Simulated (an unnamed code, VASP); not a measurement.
One calculation of MoS2, two programs

```xyz
6
Lattice="3.1492 0.0000 0.0000 -1.5746 2.7273 0.0000 0.0000 0.0000 12.0899" Properties=species:S:1:pos:R:3 pbc="T T T"
Mo    0.0000    1.8182    3.0225
Mo    1.5746    0.9091    9.0674
S     0.0000    1.8182    7.5016
S     1.5746    0.9091    1.4567
S     0.0000    1.8182   10.6331
S     1.5746    0.9091    4.5882
```

Alike in both runs: task single point; functional HSE06; k mesh 6 × 6 × 2; no spin polarisation.

|  | VASP | unnamed code |
| --- | --- | --- |
| version | VASP 6.6.1 | unnamed code |
| potentials or method | VASP PAW PBE potentials, release 64 (Mo_sv, S) | scalar-relativistic, plane waves, PAW |
| plane-wave cutoff (eV) | 520 | 420 |
| occupations | gaussian, width 0.01 eV | fixed |
| valence electrons in the cell | 52 | 52 |

The unnamed code gave:

```
gap on the k mesh at the Fermi level (eV) : 1.33
least direct gap on the mesh (eV)         : 2.17
```

Estimate VASP's values.

gap on the k mesh at the Fermi level (eV): 1.34; least direct gap on the mesh (eV): 2.17.

Cost of the runs:

|  | VASP | unnamed code |
| --- | --- | --- |
| wall time | not given | 41 s |
| run on | 4 cores (one MPI rank each) | 4 threads |
| processor | Intel Xeon Platinum 8175M (Skylake/Cascade Lake) | AMD EPYC 7B13 (Zen 3) |
| launch command | `mpirun -np 4 vasp_std > vasp.out` | `dft run input.yaml --threads 4 --pin off --max-ram 10240MiB --backend cpu --events-out ev --progress --plain --runs-dir out` |

Each run was timed once on a shared host, so it is rough. A run may also have computed things that aren't shown. The unnamed code was a development build. These times show the scale of the cost.
